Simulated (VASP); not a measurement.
# NaGeH5 (P1) in VASP: single point with PBEsol

Aim: the single point of NaGeH5 with PBEsol.

Program: VASP 6.6.1. These are calculated values, not measurements. Logs are shortened: lines on timing, memory, paths and dates and some standing lists are left out, and cuts for length are marked.

### Step 1. The cell of the first run

The typed cell holds 7 atoms: a = 7.701 Å, b = 4.045 Å, c = 4.074 Å, α = 121.48°, β = 121.42°, γ = 74.12°.

### Step 2. Single point, PBEsol

INCAR reads:

```
  ALGO = Normal
  EDIFF = 1E-6
  ENCUT = 520
  GGA = PS
  ISIF = 2
  ISMEAR = -1
  LASPH = True
  LCHARG = False
  LREAL = False
  LWAVE = False
  NBANDS = 22
  NELM = 80
  PREC = Accurate
  SIGMA = 0.05
```

KPOINTS reads:

```
k-points
0
Gamma
  6 6 6
```

POSCAR reads:

```
NaGeH5
1.0
   -1.9775194212      4.5902243741      5.8590047699
    1.9644566204     -1.4259256097      3.2352848250
    2.0039771952      1.4385185962     -3.2420071515
Na Ge H
1 1 5
Direct
    0.4988195679      0.8158077730     -0.0762363001
   -0.0041308161     -0.2992782868     -0.1959208049
    0.8059662261      0.4719045209      0.3912717100
    0.1879585108      0.4726392864      0.7744917382
   -0.0034713338      0.1022509840     -0.1469515687
    0.9932315207      0.7615323471      0.2057672690
    0.4992866617      0.1431268053      0.5927484944
```

Potentials or basis: VASP PAW PBE potentials, release 64 (Na_pv, Ge_d, H).

On the command line:

```sh
cat potpaw_PBE.64/Na_pv/POTCAR potpaw_PBE.64/Ge_d/POTCAR potpaw_PBE.64/H/POTCAR > POTCAR
mpirun -np 1 vasp_std > vasp.out
```

OUTCAR:

```text
EDIFF = 1E-6
   ENCUT = 520
   GGA = PS
   ISIF = 2
   ISMEAR = -1
   LASPH = True
   LREAL = False
   NELM = 80
   PREC = Accurate

 ion  position               nearest neighbor table
   1  0.499  0.816  0.924-
   2  0.996  0.701  0.804-   5 1.53   6 1.53   3 1.54   4 1.54
   3  0.806  0.472  0.391-   2 1.54
   4  0.188  0.473  0.774-   2 1.54
   5  0.997  0.102  0.853-   2 1.53
   6  0.993  0.762  0.206-   2 1.53
   7  0.499  0.143  0.593-

  LATTYP: Found a triclinic cell.
 ALAT       =     4.0738029801
 B/A-ratio  =     0.9741412408
 C/A-ratio  =     1.6133080937
 COS(alpha) =     0.0062619467
 COS(beta)  =     0.0090069613
 COS(gamma) =     0.4943834561

  Lattice vectors:

 A1 = (  -2.0039771952,  -1.4385185962,   3.2420071515)
 A2 = (  -3.9684338156,  -0.0125929865,   0.0067223265)
 A3 = (  -0.0264577740,  -6.0287429703,  -2.6169976184)

Analysis of symmetry for initial positions (statically):
=====================================================================
 Subroutine PRICEL returns:
 Original cell was already a primitive cell.

 Routine SETGRP: Setting up the symmetry group for a
 triclinic supercell.

 Subroutine GETGRP returns: Found  1 space group operations
 (whereof  1 operations were pure point group operations)
 out of a pool of  2 trial point group operations.

The static configuration has the point symmetry C_1 .

Analysis of symmetry for dynamics (positions and initial velocities):
=====================================================================
 Subroutine PRICEL returns:
 Original cell was already a primitive cell.

 Routine SETGRP: Setting up the symmetry group for a
 triclinic supercell.

 Subroutine GETGRP returns: Found  1 space group operations
 (whereof  1 operations were pure point group operations)
 out of a pool of  2 trial point group operations.

The dynamic configuration has the point symmetry C_1 .

 Subroutine INISYM returns: Found  1 space group operations
 (whereof  1 operations are pure point group operations),
 and found     1 'primitive' translations

----------------------------------------------------------------------------------------

                                     Primitive cell

  volume of cell :      92.3554

  direct lattice vectors                    reciprocal lattice vectors
    -1.977519421  4.590224374  5.859004770    -0.000337353  0.139160416  0.061538667
     1.964456620 -1.425925610  3.235284825     0.252392618 -0.057713771  0.130402771
     2.003977195  1.438518596 -3.242007152     0.251259611  0.193898726 -0.067104894

  length of vectors
     7.701212876  4.044678177  4.073802980     0.152160254  0.289892731  0.324393549

  position of ions in fractional coordinates (direct lattice)
     0.498819568  0.815807773  0.923763700
     0.995869184  0.700721713  0.804079195
     0.805966226  0.471904521  0.391271710
     0.187958511  0.472639286  0.774491738
     0.996528666  0.102250984  0.853048431
     0.993231521  0.761532347  0.205767269
     0.499286662  0.143126805  0.592748494

  ion indices of the primitive-cell ions
   primitive index   ion index
                 1           1
                 2           2
                 3           3
                 4           4
                 5           5
                 6           6
                 7           7

----------------------------------------------------------------------------------------

 KPOINTS: k-points

Automatic generation of k-mesh.
 Grid dimensions read from file:
 generate k-points for:    6    6    6

 Generating k-lattice:

  Cartesian coordinates                     Fractional coordinates (reciprocal lattice)
    -0.000056225  0.023193403  0.010256445     0.166666667  0.000000000  0.000000000
     0.042065436 -0.009618962  0.021733795     0.000000000  0.166666667  0.000000000
     0.041876602  0.032316454 -0.011184149    -0.000000000  0.000000000  0.166666667

  Length of vectors
     0.025360042  0.048315455  0.054065591

  Shift w.r.t. Gamma in fractional coordinates (k-lattice)
     0.000000000  0.000000000  0.000000000

 Subroutine IBZKPT returns following result:
 ===========================================

 Found    112 irreducible k-points:

 Following reciprocal coordinates:
            Coordinates               Weight
  0.000000  0.000000  0.000000      1.000000
  0.166667  0.000000  0.000000      2.000000
  0.333333 -0.000000  0.000000      2.000000
  0.500000  0.000000  0.000000      1.000000
  0.000000  0.166667 -0.000000      2.000000
  0.166667  0.166667  0.000000      2.000000
[... 16 lines left out ...]
  0.333333  0.000000  0.166667      2.000000
  0.500000  0.000000  0.166667      2.000000
 [... further k-points ...]
   k-points           NKPTS =    112   k-points in BZ     NKDIM =    112   number of bands    NBANDS=     22
   number of dos      NEDOS =    301   number of ions     NIONS =      7
   total plane-waves  NPLWV =  54000
   dimension x,y,z NGX =    60 NGY =   30 NGZ =   30
   dimension x,y,z NGXF=   120 NGYF=   60 NGZF=   60
   ions per type =               1   1   5
   NGX,Y,Z   is equivalent  to a cutoff of  12.95, 12.33, 12.24 a.u.
   NGXF,Y,Z  is equivalent  to a cutoff of  25.90, 24.66, 24.49 a.u.
 SYSTEM =  unknown system
   PREC   = accura    normal or accurate (medium, high low for compatibility)
   ISTART =      0    job   : 0-new  1-cont  2-samecut
   ICHARG =      2    charge: 1-file 2-atom 10-const
   ISPIN  =      1    spin polarized calculation?
   LNONCOLLINEAR =      F non collinear calculations
   LSORBIT =      F    spin-orbit coupling
   LASPH  =      T    aspherical Exc in radial PAW
   ENCUT  =  520.0 eV  38.22 Ry    6.18 a.u.  14.32  7.52  7.57*2*pi/ulx,y,z
   NELM   =     80;   NELMIN=  2; NELMDL= -5     # of ELM steps
   EDIFF  = 0.1E-05   stopping-criterion for ELM
   LREAL  =      F    real-space projection
   EDIFFG = 0.1E-04   stopping-criterion for IOM
   NSW    =      0    number of steps for IOM
   IBRION =     -1    ionic relax: 0-MD 1-quasi-New 2-CG
   NFREE  =      0    steps in history (QN), initial steepest desc. (CG)
   ISIF   =      2    stress and relaxation
   ISYM   =      2    0-nonsym 1-usesym 2-fastsym
   POTIM  = 0.5000    time-step for ionic-motion
   TEBEG  =    0.0;   TEEND  =   0.0 temperature during run
   PSTRESS=    0.0 pullay stress
   NELECT =      26.0000    total number of electrons
   NUPDOWN=      -1.0000    fix difference up-down
   EMIN   =  10.00;   EMAX   =-10.00  energy-range for DOS
   EFERMI =   0.00;   METHOD = LEGACY
   ISMEAR =    -1;   SIGMA  =   0.05  broadening in eV -4-tet -1-fermi 0-gaus
   EFERMI_NEDOS =   21; number of points for ismear=-14 and -15
   IALGO  =     38    algorithm
   IMIX   =      4    mixing-type and parameters
     AMIX     =   0.40;   BMIX     =  1.00
     AMIX_MAG =   1.60;   BMIX_MAG =  1.00
  volume/ion in A,a.u.               =      13.19        89.04
  Fermi-wavevector in a.u.,A,eV,Ry     =   1.072948  2.027577 15.663249  1.151216
  Thomas-Fermi vector in A             =   2.208733
   LORBIT       =      0    0 simple, 1 ext, 2 COOP (PROOUT), +10 PAW based schemes
   GGA     = PS    functional components
   LHFCALC =     F    Hartree Fock is set to
   AEXX    =    0.0000 exact exchange contribution
   IVDW    =     0    specifies the selected vdW correction
   LEPSILON=     F    determine dielectric tensor
   LRPA    =     F    only Hartree local field effects (RPA)
 non-spin polarized calculation
  energy-cutoff  :      520.00
  volume of cell :       92.36
 maximum number of plane-waves:      2519
 NGX is ok and might be reduce to    60

 number of electron      26.0000006 magnetization

 Free energy of the ion-electron system (eV)
  ---------------------------------------------------
  ext. energy  EPLUGINS =         0.00000000
  ---------------------------------------------------
  free energy    TOTEN  =       -22.12480203 eV

  energy without entropy =      -22.12480203  energy(sigma->0) =      -22.12480203

 E-fermi :   0.3733     XC(G=0):  -7.6105

 val. band max:       -0.7158912882   @ k =  -0.0000   0.5000   0.5000
 cond. band min:       2.2747350223   @ k =   0.0000   0.5000  -0.0000
 fundamental gap:      2.9906263105
 Fermi energy:         0.3732678901

 k-point     1 :       0.0000    0.0000    0.0000
  band No.  band energies     occupation
      1     -24.5532      2.00000
      2     -24.5495      2.00000
      3     -24.5361      2.00000
      4     -24.4723      2.00000
      5     -24.4656      2.00000
      6     -23.2953      2.00000
[... 14 lines left out ...]
     21       9.9456      0.00000
     22      10.3361      0.00000

 k-point     2 :       0.1667    0.0000    0.0000
  band No.  band energies     occupation
      1     -24.5532      2.00000
      2     -24.5495      2.00000
      3     -24.5361      2.00000
      4     -24.4723      2.00000
      5     -24.4656      2.00000
      6     -23.2953      2.00000
[... 14 lines left out ...]
     21       9.8330      0.00000
     22      10.0356      0.00000

 k-point     3 :       0.3333   -0.0000    0.0000
  band No.  band energies     occupation
      1     -24.5532      2.00000
      2     -24.5495      2.00000
      3     -24.5361      2.00000
      4     -24.4723      2.00000
      5     -24.4657      2.00000
      6     -23.2953      2.00000
[... 14 lines left out ...]
     21       9.3442      0.00000
     22       9.8928      0.00000
[... 476 lines left out ...]
 k-point    23 :       0.3333    0.0000    0.1667
  band No.  band energies     occupation
      1     -24.5519      2.00000
      2     -24.5494      2.00000
      3     -24.5367      2.00000
      4     -24.4725      2.00000
      5     -24.4644      2.00000
      6     -23.2949      2.00000
[... 14 lines left out ...]
     21       9.1930      0.00000
     22       9.5415      0.00000

 k-point    24 :       0.5000    0.0000    0.1667
  band No.  band energies     occupation
      1     -24.5519      2.00000
      2     -24.5494      2.00000
      3     -24.5367      2.00000
      4     -24.4725      2.00000
      5     -24.4644      2.00000
      6     -23.2949      2.00000
[... 14 lines left out ...]
     21       9.1424      0.00000
     22       9.7463      0.00000

 [... further k-points ...]

------------------------ aborting loop because EDIFF is reached ----------------------------------------

  FORCE on cell =-STRESS in cart. coord.  units (eV):
  Direction    XX          YY          ZZ          XY          YZ          ZX
  --------------------------------------------------------------------------------------
  -------------------------------------------------------------------------------------
  Total       -0.0971153     -0.1108285     -0.0942283     -0.0069370     -0.0024232     -0.0075261
  in kB       -1.6847514     -1.9226466     -1.6346678     -0.1203430     -0.0420383     -0.1305623
  external PRESSURE =      -1.7473553 kB  Pullay stress =       0.0000000 kB

 VOLUME and BASIS-vectors are now :
 -----------------------------------------------------------------------------
  energy-cutoff  :      520.00
  volume of cell :       92.36
      direct lattice vectors                 reciprocal lattice vectors
    -1.977519421  4.590224374  5.859004770    -0.000337353  0.139160416  0.061538667
     1.964456620 -1.425925610  3.235284825     0.252392618 -0.057713771  0.130402771
     2.003977195  1.438518596 -3.242007152     0.251259611  0.193898726 -0.067104894

 POSITION                                       TOTAL-FORCE (eV/Angst)
 -----------------------------------------------------------------------------------
      2.46739      2.45526      2.56711         0.000176      0.000228      0.000391
      1.01854      4.72877      5.49501         0.004501     -0.000672      0.000220
      0.11732      3.58952      4.98040         0.013639      0.018924      0.009354
      2.10885      1.30294      0.11946         0.013788     -0.020112     -0.007842
     -0.06030      5.65561      3.40389        -0.017037      0.010405     -0.022619
     -0.05578      3.76927      7.61602        -0.015583     -0.007905      0.020207
      0.48167      2.94043      1.46668         0.000516     -0.000869      0.000289
 -----------------------------------------------------------------------------------
    total drift:                               -0.000551     -0.000638     -0.000406

  FREE ENERGIE OF THE ION-ELECTRON SYSTEM (eV)
  ---------------------------------------------------
  free  energy   TOTEN  =       -22.1248020272 eV

  energy  without entropy=      -22.1248020272  energy(sigma->0) =      -22.12480203
```

It took 97 s on 1 thread of Intel Xeon 6975P-C (Granite Rapids), shared host; peak memory 0.36 GiB.

Results:

```
Free energy            : -22.1248 eV
Pressure               : -0.2 GPa
Largest force          : 0.030 eV/Å
Band gap on the k mesh : 2.99 eV (least direct gap 3.17 eV)
```

Forces on the atoms (eV/Å):
```
Na   0.000  0.000  0.000
Ge   0.005 -0.001  0.000
H    0.014  0.019  0.009
H    0.014 -0.020 -0.008
H   -0.017  0.010 -0.023
H   -0.016 -0.008  0.020
H    0.001 -0.001  0.000
```

Levels at points of the mesh, in eV from the valence-band top:
| k point | band 9 | band 10 | band 11 | band 12 | band 13 | band 14 | band 15 | band 16 | band 17 | band 18 |
| --- | --- | --- | --- | --- | --- | --- | --- | --- | --- | --- |
| (0.00, 0.00, 0.00) | -10.53 | -4.21 | -2.74 | -1.68 | -1.24 | 4.27 | 4.90 | 5.77 | 6.18 | 7.73 |
| (0.50, 0.00, 0.00) | -10.51 | -4.58 | -2.51 | -1.68 | -0.60 | 3.77 | 4.50 | 4.92 | 6.70 | 7.76 |
| (0.00, 0.50, 0.00) | -9.34 | -5.25 | -3.52 | -2.97 | -0.18 | 2.99 | 3.36 | 3.49 | 7.29 | 8.17 |
| (0.50, 0.50, 0.00) | -9.33 | -5.22 | -3.63 | -2.96 | -0.46 | 3.06 | 4.32 | 5.20 | 5.48 | 6.71 |
| (0.00, 0.00, 0.50) | -9.36 | -5.25 | -3.65 | -2.85 | -0.49 | 3.12 | 4.10 | 5.48 | 5.64 | 6.68 |
| (0.50, 0.00, 0.50) | -9.37 | -5.28 | -3.53 | -2.88 | -0.21 | 3.04 | 3.37 | 3.48 | 7.65 | 8.12 |
| (0.00, 0.50, 0.50) | -9.26 | -5.62 | -3.86 | -3.09 | 0.00 | 3.22 | 4.20 | 6.35 | 6.42 | 7.03 |
| (0.50, 0.50, 0.50) | -9.27 | -5.63 | -3.68 | -3.13 | -0.34 | 3.58 | 4.38 | 5.06 | 6.65 | 6.86 |

Caveat: the PAW data sets were made with another functional, which shifts forces and pressure a little. A k mesh can miss the band edges.
